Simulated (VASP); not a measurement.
# InSb (Pmmn) in VASP: further runs

InSb is run at these levels: PBE; tasks: single point.

Program: VASP 6.6.1. These are calculated values, not measurements. Logs are shortened: lines on timing, memory, paths and dates and some standing lists are left out, and cuts for length are marked.

## Step 1: The cell of the first run

It takes space group Pmmn (No. 59, orthorhombic). Conventional cell: a = 5.920 Å, b = 5.938 Å, c = 3.222 Å, α = 90.00°, β = 90.00°, γ = 90.00°. Within 4.2 Å of In (site symmetry mm2) lie 8 Sb at 3.09 to 3.79 Å and 6 In at 3.22 to 4.19 Å. Sb (site symmetry mm2) has 8 In at 3.09 to 3.79 Å and 2 Sb at 3.22 Å within 4.1 Å.

## Step 2: Single point, PBE

The input, INCAR:

```
SYSTEM = InSb
ALGO = Normal
EDIFF = 1E-7
ENCUT = 520
GGA = PE
ISIF = 2
ISMEAR = 0
LASPH = .True.
LCHARG = .True.
LELF = .True.
LREAL = .False.
LVHAR = .True.
LWAVE = .False.
NBANDS = 26
NELM = 100
PREC = Accurate
SIGMA = 0.1
```

The input, KPOINTS:

```
k-points
0
Gamma
  1 1 2
  0 0 0
```

The input, POSCAR:

```
InSb
1.0
    5.9204200000      0.0000000000      0.0000000000
    0.0000000000      5.9380040000      0.0000000000
    0.0000000000      0.0000000000      3.2224990000
In Sb
2 2
Direct
    0.0000000000      0.0000000000      0.0088050000
    0.5000000000      0.5000000000      0.9911950000
    0.0000000000      0.5000000000      0.2769970000
    0.5000000000      0.0000000000      0.7230030000
```

Potentials or basis: VASP PAW PBE potentials, release 64 (In_d, Sb).

The run is started by

```sh
$ cat potpaw_PBE.64/In_d/POTCAR potpaw_PBE.64/Sb/POTCAR > POTCAR
$ mpirun -np 1 vasp_std > vasp.out
```

OUTCAR:

```text
SYSTEM = InSb
   EDIFF = 1E-7
   ENCUT = 520
   GGA = PE
   ISIF = 2
   ISMEAR = 0
   LASPH = .True.
   LREAL = .False.
   NELM = 100
   PREC = Accurate

 ion  position               nearest neighbor table
   1  0.000  0.000  0.009-   3 3.09   3 3.09   4 3.10   4 3.10   4 3.75   4 3.75   3 3.79   3 3.79

   2  0.500  0.500  0.991-   4 3.09   4 3.09   3 3.10   3 3.10   3 3.75   3 3.75   4 3.79   4 3.79

   3  0.000  0.500  0.277-   1 3.09   1 3.09   2 3.10   2 3.10   2 3.75   2 3.75   1 3.79   1 3.79

   4  0.500  0.000  0.723-   2 3.09   2 3.09   1 3.10   1 3.10   1 3.75   1 3.75   2 3.79   2 3.79

  LATTYP: Found a simple orthorhombic cell.
 ALAT       =     3.2224990000
 B/A-ratio  =     1.8372139138
 C/A-ratio  =     1.8426705485

  Lattice vectors:

 A1 = (   0.0000000000,   0.0000000000,   3.2224990000)
 A2 = (   5.9204200000,   0.0000000000,   0.0000000000)
 A3 = (   0.0000000000,   5.9380040000,   0.0000000000)

Analysis of symmetry for initial positions (statically):
=====================================================================
 Subroutine PRICEL returns:
 Original cell was already a primitive cell.

 Routine SETGRP: Setting up the symmetry group for a
 simple orthorhombic supercell.

 Subroutine GETGRP returns: Found  8 space group operations
 (whereof  4 operations were pure point group operations)
 out of a pool of  8 trial point group operations.

The static configuration has the point symmetry C_2v.
 The point group associated with its full space group is D_2h.

Analysis of symmetry for dynamics (positions and initial velocities):
=====================================================================
 Subroutine PRICEL returns:
 Original cell was already a primitive cell.

 Routine SETGRP: Setting up the symmetry group for a
 simple orthorhombic supercell.

 Subroutine GETGRP returns: Found  8 space group operations
 (whereof  4 operations were pure point group operations)
 out of a pool of  8 trial point group operations.

The dynamic configuration has the point symmetry C_2v.
 The point group associated with its full space group is D_2h.

 Subroutine INISYM returns: Found  8 space group operations
 (whereof  4 operations are pure point group operations),
 and found     1 'primitive' translations

----------------------------------------------------------------------------------------

                                     Primitive cell

  volume of cell :     113.2885

  direct lattice vectors                    reciprocal lattice vectors
     5.920420000  0.000000000  0.000000000     0.168906936  0.000000000  0.000000000
     0.000000000  5.938004000  0.000000000     0.000000000  0.168406758  0.000000000
     0.000000000  0.000000000  3.222499000     0.000000000  0.000000000  0.310318172

  length of vectors
     5.920420000  5.938004000  3.222499000     0.168906936  0.168406758  0.310318172

  position of ions in fractional coordinates (direct lattice)
     0.000000000  0.000000000  0.008805000
     0.500000000  0.500000000  0.991195000
     0.000000000  0.500000000  0.276997000
     0.500000000  0.000000000  0.723003000

  ion indices of the primitive-cell ions
   primitive index   ion index
                 1           1
                 2           2
                 3           3
                 4           4

----------------------------------------------------------------------------------------

 KPOINTS: k-points

Automatic generation of k-mesh.
 Grid dimensions read from file:
 generate k-points for:    1    1    2

 Generating k-lattice:

  Cartesian coordinates                     Fractional coordinates (reciprocal lattice)
     0.168906936  0.000000000  0.000000000     1.000000000  0.000000000  0.000000000
     0.000000000  0.168406758  0.000000000     0.000000000  1.000000000  0.000000000
     0.000000000  0.000000000  0.155159086     0.000000000  0.000000000  0.500000000

  Length of vectors
     0.168906936  0.168406758  0.155159086

  Shift w.r.t. Gamma in fractional coordinates (k-lattice)
     0.000000000  0.000000000  0.000000000

 Subroutine IBZKPT returns following result:
 ===========================================

 Found      2 irreducible k-points:

 Following reciprocal coordinates:
            Coordinates               Weight
  0.000000  0.000000  0.000000      1.000000
  0.000000  0.000000  0.500000      1.000000
   k-points           NKPTS =      2   k-points in BZ     NKDIM =      2   number of bands    NBANDS=     26
   number of dos      NEDOS =    301   number of ions     NIONS =      4
   total plane-waves  NPLWV =  55296
   dimension x,y,z NGX =    48 NGY =   48 NGZ =   24
   dimension x,y,z NGXF=    96 NGYF=   96 NGZF=   48
   ions per type =               2   2
   NGX,Y,Z   is equivalent  to a cutoff of  13.48, 13.44, 12.38 a.u.
   NGXF,Y,Z  is equivalent  to a cutoff of  26.96, 26.88, 24.76 a.u.
 SYSTEM =  InSb
   PREC   = accura    normal or accurate (medium, high low for compatibility)
   ISTART =      0    job   : 0-new  1-cont  2-samecut
   ICHARG =      2    charge: 1-file 2-atom 10-const
   ISPIN  =      1    spin polarized calculation?
   LNONCOLLINEAR =      F non collinear calculations
   LSORBIT =      F    spin-orbit coupling
   LASPH  =      T    aspherical Exc in radial PAW
   ENCUT  =  520.0 eV  38.22 Ry    6.18 a.u.  11.01 11.04  5.99*2*pi/ulx,y,z
   NELM   =    100;   NELMIN=  2; NELMDL= -5     # of ELM steps
   EDIFF  = 0.1E-06   stopping-criterion for ELM
   LREAL  =      F    real-space projection
   EDIFFG = 0.1E-05   stopping-criterion for IOM
   NSW    =      0    number of steps for IOM
   IBRION =     -1    ionic relax: 0-MD 1-quasi-New 2-CG
   NFREE  =      0    steps in history (QN), initial steepest desc. (CG)
   ISIF   =      2    stress and relaxation
   ISYM   =      2    0-nonsym 1-usesym 2-fastsym
   POTIM  = 0.5000    time-step for ionic-motion
   TEBEG  =    0.0;   TEEND  =   0.0 temperature during run
   PSTRESS=    0.0 pullay stress
   NELECT =      36.0000    total number of electrons
   NUPDOWN=      -1.0000    fix difference up-down
   EMIN   =  10.00;   EMAX   =-10.00  energy-range for DOS
   EFERMI =   0.00;   METHOD = LEGACY
   ISMEAR =     0;   SIGMA  =   0.10  broadening in eV -4-tet -1-fermi 0-gaus
   EFERMI_NEDOS =   21; number of points for ismear=-14 and -15
   IALGO  =     38    algorithm
   IMIX   =      4    mixing-type and parameters
     AMIX     =   0.40;   BMIX     =  1.00
     AMIX_MAG =   1.60;   BMIX_MAG =  1.00
  volume/ion in A,a.u.               =      28.32       191.13
  Fermi-wavevector in a.u.,A,eV,Ry     =   1.117156  2.111118 16.980574  1.248037
  Thomas-Fermi vector in A             =   2.253776
   LORBIT       =      0    0 simple, 1 ext, 2 COOP (PROOUT), +10 PAW based schemes
   GGA     = PE    functional components
   LHFCALC =     F    Hartree Fock is set to
   AEXX    =    0.0000 exact exchange contribution
   IVDW    =     0    specifies the selected vdW correction
   LEPSILON=     F    determine dielectric tensor
   LRPA    =     F    only Hartree local field effects (RPA)
 non-spin polarized calculation
 Gauss-broadening in eV      SIGMA  =   0.10
  energy-cutoff  :      520.00
  volume of cell :      113.29
 maximum number of plane-waves:      3056
 NGX is ok and might be reduce to    48
   NGX = 23   NGY = 23   NGZ = 11

 number of electron      36.0000004 magnetization

 Free energy of the ion-electron system (eV)
  ---------------------------------------------------
  ext. energy  EPLUGINS =         0.00000000
  ---------------------------------------------------
  free energy    TOTEN  =       -14.00084039 eV

  energy without entropy =      -13.92650973  energy(sigma->0) =      -13.96367506

 E-fermi :   6.2643     XC(G=0):  -9.8425

 val. band max:        5.5461257628   @ k =   0.0000   0.0000   0.5000
 cond. band min:       6.2711426909   @ k =   0.0000   0.0000   0.5000
 fundamental gap:      0.7250169282
 Fermi energy:         6.2642834681

 k-point     1 :       0.0000    0.0000    0.0000
  band No.  band energies     occupation
      1      -7.4656      2.00000
      2      -7.4373      2.00000
      3      -7.1883      2.00000
      4      -7.0939      2.00000
      5      -7.0848      2.00000
      6      -7.0809      2.00000
      7      -7.0717      2.00000
      8      -7.0629      2.00000
      9      -7.0429      2.00000
     10      -6.9839      2.00000
     11      -4.1925      2.00000
     12      -2.2961      2.00000
     13       1.8126      2.00000
     14       2.5957      2.00000
     15       2.6128      2.00000
     16       3.7351      2.00000
     17       5.0959      2.00000
     18       5.1497      2.00000
     19      10.4483      0.00000
     20      10.6912      0.00000
     21      11.4871      0.00000
     22      12.9702      0.00000
     23      13.5085      0.00000
     24      13.5534      0.00000
     25      15.6060      0.00000
     26      15.7064      0.00000

 k-point     2 :       0.0000    0.0000    0.5000
  band No.  band energies     occupation
      1      -7.2742      2.00000
      2      -7.2599      2.00000
      3      -7.2498      2.00000
      4      -7.2353      2.00000
      5      -7.1076      2.00000
      6      -7.0700      2.00000
      7      -7.0367      2.00000
      8      -7.0225      2.00000
      9      -7.0107      2.00000
     10      -6.9678      2.00000
     11      -1.2218      2.00000
     12      -1.0084      2.00000
     13       2.4469      2.00000
     14       3.1756      2.00000
     15       5.0533      2.00000
     16       5.5331      2.00000
     17       5.5461      2.00000
     18       6.2711      0.92272
     19       6.2984      0.62996
     20       6.3180      0.44732
     21       7.5727      0.00000
     22       7.8358      0.00000
     23      10.1686      0.00000
     24      10.3288      0.00000
     25      10.6307      0.00000
     26      10.7564      0.00000

------------------------ aborting loop because EDIFF is reached ----------------------------------------

  FORCE on cell =-STRESS in cart. coord.  units (eV):
  Direction    XX          YY          ZZ          XY          YZ          ZX
  --------------------------------------------------------------------------------------
  -------------------------------------------------------------------------------------
  Total        3.1610262      2.4085465     -2.4597226      0.0000000      0.0000000      0.0000000
  in kB       44.7046695     34.0627585    -34.7865148      0.0000000      0.0000000      0.0000000
  external PRESSURE =      14.6603044 kB  Pullay stress =       0.0000000 kB

 VOLUME and BASIS-vectors are now :
 -----------------------------------------------------------------------------
  energy-cutoff  :      520.00
  volume of cell :      113.29
      direct lattice vectors                 reciprocal lattice vectors
     5.920420000  0.000000000  0.000000000     0.168906936  0.000000000  0.000000000
     0.000000000  5.938004000  0.000000000     0.000000000  0.168406758  0.000000000
     0.000000000  0.000000000  3.222499000     0.000000000  0.000000000  0.310318172

 POSITION                                       TOTAL-FORCE (eV/Angst)
 -----------------------------------------------------------------------------------
      0.00000      0.00000      0.02837         0.000000      0.000000      0.024846
      2.96021      2.96900      3.19412         0.000000      0.000000     -0.024846
      0.00000      2.96900      0.89262         0.000000      0.000000     -1.578985
      2.96021      0.00000      2.32988         0.000000      0.000000      1.578985
 -----------------------------------------------------------------------------------
    total drift:                                0.000000      0.000000      0.000000

  FREE ENERGIE OF THE ION-ELECTRON SYSTEM (eV)
  ---------------------------------------------------
  free  energy   TOTEN  =       -14.0008403859 eV

  energy  without entropy=      -13.9265097278  energy(sigma->0) =      -13.96367506
```

Wall time 14 s (1 thread of Intel Xeon 6975P-C (Granite Rapids), shared host); peak memory 0.21 GiB.

What came out:

```yaml
Free_energy: -14.0008 eV
Pressure: 1.5 GPa
Largest_force: 1.579 eV/Å
```

Forces in eV/Å, atoms in the order of the input:
```
In   0.000  0.000  0.025
In   0.000  0.000 -0.025
Sb   0.000  0.000 -1.579
Sb   0.000  0.000  1.579
```

Caveat: the k points lie up to 1.06 Å⁻¹ apart; spin-orbit coupling is left out, which moves the levels of the heavy elements; forces of over 1 eV/Å act on the atoms, so gaps and moduli don't describe the material at rest.

## Step 3: Single point, PBE

The input, INCAR:

```
PREC = Accurate ; ENCUT = 520
EDIFF = 1E-7 ; ISMEAR = 0
SIGMA = 0.1 ; LREAL = F
LASPH = T ; NELM = 80
ALGO = Normal ; ISIF = 2
LWAVE = F ; LCHARG = F
GGA = PE ; NBANDS = 26
```

The input, KPOINTS:

```
Automatic mesh
0
Gamma
  2 2 4
```

POSCAR is that of step 2.

Potentials or basis: VASP PAW PBE potentials, release 64 (In_d, Sb).

The run is started by

```sh
$ cat potpaw_PBE.64/In_d/POTCAR potpaw_PBE.64/Sb/POTCAR > POTCAR
$ mpirun -np 1 vasp_std > vasp.out
```

Wall time 37 s (1 thread of Intel Xeon 6975P-C (Granite Rapids), shared host); peak memory 0.24 GiB.

It converged, with:

- Free energy: -13.3825 eV
- Pressure: 0.1 GPa
- Largest force: 0.090 eV/Å
- Band gap on the k mesh: zero (bands 18 and 19 overlap by 2.71 eV)

Forces on the atoms (eV/Å):
```
In   0.000  0.000 -0.004
In   0.000  0.000  0.004
Sb   0.000  0.000 -0.090
Sb   0.000  0.000  0.090
```

Stress tensor (GPa, compression positive):
```
-5.61  0.00  0.00
 0.00 -5.78  0.00
 0.00  0.00 11.73
```

Levels at points of the mesh, in eV from the Fermi level:
| k point | band 14 | band 15 | band 16 | band 17 | band 18 | band 19 | band 20 | band 21 | band 22 | band 23 |
| --- | --- | --- | --- | --- | --- | --- | --- | --- | --- | --- |
| (0.00, 0.00, 0.00) | -4.32 | -4.31 | -3.15 | -1.76 | -1.75 | 3.48 | 3.99 | 4.84 | 6.15 | 6.56 |
| (0.50, 0.00, 0.00) | -5.61 | -3.32 | -3.32 | 0.41 | 0.41 | 3.32 | 3.32 | 4.50 | 4.50 | 6.37 |
| (0.00, 0.50, 0.00) | -5.59 | -3.31 | -3.31 | 0.37 | 0.37 | 3.30 | 3.30 | 4.49 | 4.49 | 6.37 |
| (0.50, 0.50, 0.00) | -7.09 | -0.16 | -0.16 | 1.75 | 1.75 | 1.99 | 1.99 | 2.10 | 2.10 | 4.39 |
| (0.00, 0.00, 0.50) | -3.52 | -2.03 | -1.47 | -1.43 | -0.62 | -0.56 | -0.53 | 0.69 | 1.11 | 3.24 |
| (0.50, 0.00, 0.50) | -4.54 | -1.91 | -1.91 | -1.06 | -1.06 | -0.91 | -0.91 | 2.68 | 2.68 | 3.19 |
| (0.00, 0.50, 0.50) | -4.58 | -1.88 | -1.88 | -1.00 | -1.00 | -0.84 | -0.84 | 2.58 | 2.58 | 3.17 |
| (0.50, 0.50, 0.50) | -3.89 | -3.71 | -3.71 | -2.64 | -2.64 | 3.07 | 3.07 | 3.36 | 3.36 | 4.58 |

Caveat: the k points lie up to 0.53 Å⁻¹ apart, too coarse for converged energies and pressures of a metal; spin-orbit coupling is left out, which moves the levels of the heavy elements.

## Step 4: Single point, PBE

The input, INCAR:

```
SYSTEM = InSb
ALGO = Normal
EDIFF = 1E-6
ENCUT = 520
GGA = PE
ISIF = 2
ISMEAR = 0
LASPH = .True.
LCHARG = .False.
LREAL = .False.
LWAVE = .False.
NBANDS = 26
NELM = 100
PREC = Accurate
SIGMA = 0.1
```

The input, KPOINTS:

```
k-points
0
Gamma
  4 4 8
  0 0 0
```

POSCAR is that of step 3.

The run is started by

```sh
$ cat potpaw_PBE.64/In_d/POTCAR potpaw_PBE.64/Sb/POTCAR > POTCAR
$ mpirun -np 1 vasp_std > vasp.out
```

Run time: 90 s. Hardware: 1 thread of Intel Xeon 6975P-C (Granite Rapids), shared host; peak memory 0.3 GiB.

The run converged. Its results:

```
Free energy            : -13.3519 eV
Pressure               : 0.1 GPa
Largest force          : 0.016 eV/Å
Band gap on the k mesh : zero (bands 18 and 19 overlap by 2.71 eV)
```

Forces on the atoms (eV/Å):
```
In   0.000  0.000 -0.005
In   0.000  0.000  0.005
Sb   0.000  0.000 -0.016
Sb   0.000  0.000  0.016
```

Stress tensor (GPa, compression positive):
```
-1.14  0.00  0.00
 0.00 -1.18  0.00
 0.00  0.00  2.48
```

Levels at points of the mesh, in eV from the Fermi level:
```
           k point  band 15  band 16  band 17  band 18  band 19  band 20  band 21  band 22
(0.00, 0.00, 0.00)    -4.49    -3.35    -1.94    -1.94     3.30     3.79     4.63     5.95
(0.50, 0.00, 0.00)    -3.50    -3.50     0.22     0.22     3.13     3.13     4.30     4.30
(0.00, 0.50, 0.00)    -3.49    -3.49     0.18     0.18     3.11     3.11     4.29     4.29
(0.50, 0.50, 0.00)    -0.35    -0.35     1.57     1.57     1.80     1.80     1.92     1.92
(0.00, 0.00, 0.50)    -2.21    -1.65    -1.60    -0.81    -0.74    -0.74     0.49     0.89
(0.50, 0.00, 0.50)    -2.11    -2.11    -1.26    -1.26    -1.09    -1.09     2.49     2.49
(0.00, 0.50, 0.50)    -2.08    -2.08    -1.20    -1.20    -1.02    -1.02     2.39     2.39
(0.50, 0.50, 0.50)    -3.91    -3.91    -2.84    -2.84     2.88     2.88     3.16     3.16
```

Caveat: spin-orbit coupling is left out, which moves the levels of the heavy elements.

## Step 5: Summary

| k mesh | gap on the mesh (eV) | pressure (GPa) | largest force (eV/Å) |
| --- | --- | --- | --- |
| 1 × 1 × 2 | - | 1.5 | 1.58 |
| 2 × 2 × 4 | none | 0.1 | 0.09 |
| 4 × 4 × 8 | none | 0.1 | 0.02 |

Alike in all rows: task single point; level PBE; potentials or basis VASP PAW PBE potentials, release 64 (In_d, Sb); no spin polarisation; cell as given; cutoff (eV) 520; smearing gaussian 0.1 eV.

Caveats: some runs use coarse meshes; spin-orbit coupling is left out, which moves the levels of the heavy elements; forces of over 1 eV/Å act on the atoms, so gaps and moduli don't describe the material at rest (at least some runs).

Total energies depend on the potentials used, so only differences within one code and one set of settings carry meaning.
